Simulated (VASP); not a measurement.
# Ge (Fd-3m) in VASP: single point with PBE

Aim: the single point of Ge with PBE.

Program: VASP 6.6.1. These are calculated values, not measurements. Logs are shortened: lines on timing, memory, paths and dates and some standing lists are left out, and cuts for length are marked.

## 1. The cell of the first run

Symmetry: Fd-3m, No. 227, cubic system. The conventional cell has a = 5.762 Å, b = 5.762 Å, c = 5.762 Å, α = 90.00°, β = 90.00°, γ = 90.00°. Ge (site symmetry -43m) has 4 Ge at 2.49 Å within 3.3 Å.

## 2. Single point, PBE

The input, INCAR:

```
PREC = Accurate ; ENCUT = 500
EDIFF = 1E-6 ; ISMEAR = 0
SIGMA = 0.1 ; LREAL = False
LASPH = True ; NELM = 120
ALGO = Normal ; ISIF = 2
LWAVE = False ; LCHARG = False
GGA = PE ; NBANDS = 21
GGA_COMPAT = False
```

The input, KPOINTS:

```
Automatic mesh
0
Gamma
  12 12 12
```

The input, POSCAR:

```
Ge
1.0
    0.0000000000      2.8807770183      2.8807770183
    2.8807770183      0.0000000000      2.8807770183
    2.8807770183      2.8807770183      0.0000000000
Ge
2
Direct
    0.0000000000      0.0000000000      0.0000000000
    0.2500000000      0.2500000000      0.2500000000
```

Potentials or basis: VASP PAW PBE potentials, release 64 (Ge_d).

Started as:

```
$ cat potpaw_PBE.64/Ge_d/POTCAR > POTCAR
$ mpirun -np 1 vasp_std > vasp.out
```

OUTCAR:

```text
PREC = Accurate
   ENCUT = 500
   EDIFF = 1E-6
   ISMEAR = 0
   LREAL = False
   LASPH = True
   NELM = 120
   ISIF = 2
   GGA = PE

 ion  position               nearest neighbor table
   1  0.000  0.000  0.000-   2 2.49   2 2.49   2 2.49   2 2.49
   2  0.250  0.250  0.250-   1 2.49   1 2.49   1 2.49   1 2.49

  LATTYP: Found a face centered cubic cell.
 ALAT       =     5.7615540366

  Lattice vectors:

 A1 = (   0.0000000000,   2.8807770183,   2.8807770183)
 A2 = (   2.8807770183,   0.0000000000,   2.8807770183)
 A3 = (   2.8807770183,   2.8807770183,   0.0000000000)

Analysis of symmetry for initial positions (statically):
=====================================================================
 Subroutine PRICEL returns:
 Original cell was already a primitive cell.

 Routine SETGRP: Setting up the symmetry group for a
 face centered cubic supercell.

 Subroutine GETGRP returns: Found 48 space group operations
 (whereof 24 operations were pure point group operations)
 out of a pool of 48 trial point group operations.

The static configuration has the point symmetry T_d .
 The point group associated with its full space group is O_h .

Analysis of symmetry for dynamics (positions and initial velocities):
=====================================================================
 Subroutine PRICEL returns:
 Original cell was already a primitive cell.

 Routine SETGRP: Setting up the symmetry group for a
 face centered cubic supercell.

 Subroutine GETGRP returns: Found 48 space group operations
 (whereof 24 operations were pure point group operations)
 out of a pool of 48 trial point group operations.

The dynamic configuration has the point symmetry T_d .
 The point group associated with its full space group is O_h .

 Subroutine INISYM returns: Found 48 space group operations
 (whereof 24 operations are pure point group operations),
 and found     1 'primitive' translations

----------------------------------------------------------------------------------------

                                     Primitive cell

  volume of cell :      47.8144

  direct lattice vectors                    reciprocal lattice vectors
     0.000000000  2.880777018  2.880777018    -0.173564284  0.173564284  0.173564284
[... 80 lines left out ...]
   ISPIN  =      1    spin polarized calculation?
   LNONCOLLINEAR =      F non collinear calculations
   LSORBIT =      F    spin-orbit coupling
   LASPH  =      T    aspherical Exc in radial PAW
   ENCUT  =  500.0 eV  36.75 Ry    6.06 a.u.   7.43  7.43  7.43*2*pi/ulx,y,z
   NELM   =    120;   NELMIN=  2; NELMDL= -5     # of ELM steps
   EDIFF  = 0.1E-05   stopping-criterion for ELM
   LREAL  =      F    real-space projection
   EDIFFG = 0.1E-04   stopping-criterion for IOM
   NSW    =      0    number of steps for IOM
   IBRION =     -1    ionic relax: 0-MD 1-quasi-New 2-CG
   NFREE  =      0    steps in history (QN), initial steepest desc. (CG)
   ISIF   =      2    stress and relaxation
   ISYM   =      2    0-nonsym 1-usesym 2-fastsym
   POTIM  = 0.5000    time-step for ionic-motion
   TEBEG  =    0.0;   TEEND  =   0.0 temperature during run
   PSTRESS=    0.0 pullay stress
   NELECT =      28.0000    total number of electrons
   NUPDOWN=      -1.0000    fix difference up-down
   EMIN   =  10.00;   EMAX   =-10.00  energy-range for DOS
   EFERMI =   0.00;   METHOD = LEGACY
   ISMEAR =     0;   SIGMA  =   0.10  broadening in eV -4-tet -1-fermi 0-gaus
   EFERMI_NEDOS =   21; number of points for ismear=-14 and -15
   IALGO  =     38    algorithm
   IMIX   =      4    mixing-type and parameters
     AMIX     =   0.40;   BMIX     =  1.00
     AMIX_MAG =   1.60;   BMIX_MAG =  1.00
  volume/ion in A,a.u.               =      23.91       161.33
  Fermi-wavevector in a.u.,A,eV,Ry     =   1.369645  2.588253 25.523524  1.875926
  Thomas-Fermi vector in A             =   2.495501
   LORBIT       =      0    0 simple, 1 ext, 2 COOP (PROOUT), +10 PAW based schemes
   GGA     = PE    functional components
   LHFCALC =     F    Hartree Fock is set to
   AEXX    =    0.0000 exact exchange contribution
   IVDW    =     0    specifies the selected vdW correction
   LEPSILON=     F    determine dielectric tensor
   LRPA    =     F    only Hartree local field effects (RPA)
 non-spin polarized calculation
 Gauss-broadening in eV      SIGMA  =   0.10
  energy-cutoff  :      500.00
  volume of cell :       47.81
 maximum number of plane-waves:      1243
 NGX is ok and might be reduce to    30

 number of electron      27.9999979 magnetization

 Free energy of the ion-electron system (eV)
  ---------------------------------------------------
  ext. energy  EPLUGINS =         0.00000000
  ---------------------------------------------------
  free energy    TOTEN  =        -9.03577272 eV

  energy without entropy =       -9.03532724  energy(sigma->0) =       -9.03554998

 E-fermi :   4.4544     XC(G=0):  -9.6690

 val. band max:        4.3209616896   @ k =   0.0833   0.0000   0.0000
 cond. band min:       4.4752801323   @ k =   0.0000   0.0000   0.0000
 fundamental gap:      0.1543184427
 Fermi energy:         4.4544220663

 k-point     1 :       0.0000    0.0000    0.0000
  band No.  band energies     occupation
      1     -20.2709      2.00000
      2     -20.2709      2.00000
      3     -20.2709      2.00000
      4     -20.2388      2.00000
      5     -20.2388      2.00000
      6     -20.0559      2.00000
[... 565 lines left out ...]
     20      13.9710      0.00000
     21      14.5845      0.00000

 [... further k-points ...]

------------------------ aborting loop because EDIFF is reached ----------------------------------------

  FORCE on cell =-STRESS in cart. coord.  units (eV):
  Direction    XX          YY          ZZ          XY          YZ          ZX
  --------------------------------------------------------------------------------------
  -------------------------------------------------------------------------------------
  Total       -0.0351250     -0.0351250     -0.0351250      0.0000000      0.0000000     -0.0000000
  in kB       -1.1769766     -1.1769766     -1.1769766      0.0000000      0.0000000     -0.0000000
  external PRESSURE =      -1.1769766 kB  Pullay stress =       0.0000000 kB

 VOLUME and BASIS-vectors are now :
 -----------------------------------------------------------------------------
  energy-cutoff  :      500.00
  volume of cell :       47.81
      direct lattice vectors                 reciprocal lattice vectors
     0.000000000  2.880777018  2.880777018    -0.173564284  0.173564284  0.173564284
     2.880777018  0.000000000  2.880777018     0.173564284 -0.173564284  0.173564284
     2.880777018  2.880777018  0.000000000     0.173564284  0.173564284 -0.173564284

 POSITION                                       TOTAL-FORCE (eV/Angst)
 -----------------------------------------------------------------------------------
      0.00000      0.00000      0.00000        -0.000000     -0.000000     -0.000000
      1.44039      1.44039      1.44039         0.000000      0.000000      0.000000
 -----------------------------------------------------------------------------------
    total drift:                                0.000000      0.000000      0.000000

  FREE ENERGIE OF THE ION-ELECTRON SYSTEM (eV)
  ---------------------------------------------------
  free  energy   TOTEN  =        -9.0357727211 eV

  energy  without entropy=       -9.0353272429  energy(sigma->0) =       -9.03554998
```

stdout:

```text
POSCAR found type information on POSCAR Ge
 POSCAR found :  1 types and       2 ions
 scaLAPACK will be used
 LDA part: xc-table for (Slater+PW92), standard interpolation
 POSCAR, INCAR and KPOINTS ok, starting setup
 FFT: planning ... GRIDC
 FFT: planning ... GRID_SOFT
 FFT: planning ... GRID
 WAVECAR not read
 entering main loop
```

Wall time 72 s (1 thread of Intel Xeon 8481C, shared host); peak memory 0.2 GiB.

Results:

```
Free energy            : -9.0358 eV
Pressure               : -0.1 GPa
Band gap on the k mesh : zero (filled and empty bands touch)
```

Caveat: semilocal functionals underestimate gaps, and a narrow one can read as zero.

The gap in the log of VASP goes by the Fermi energy; the results here count the filled bands.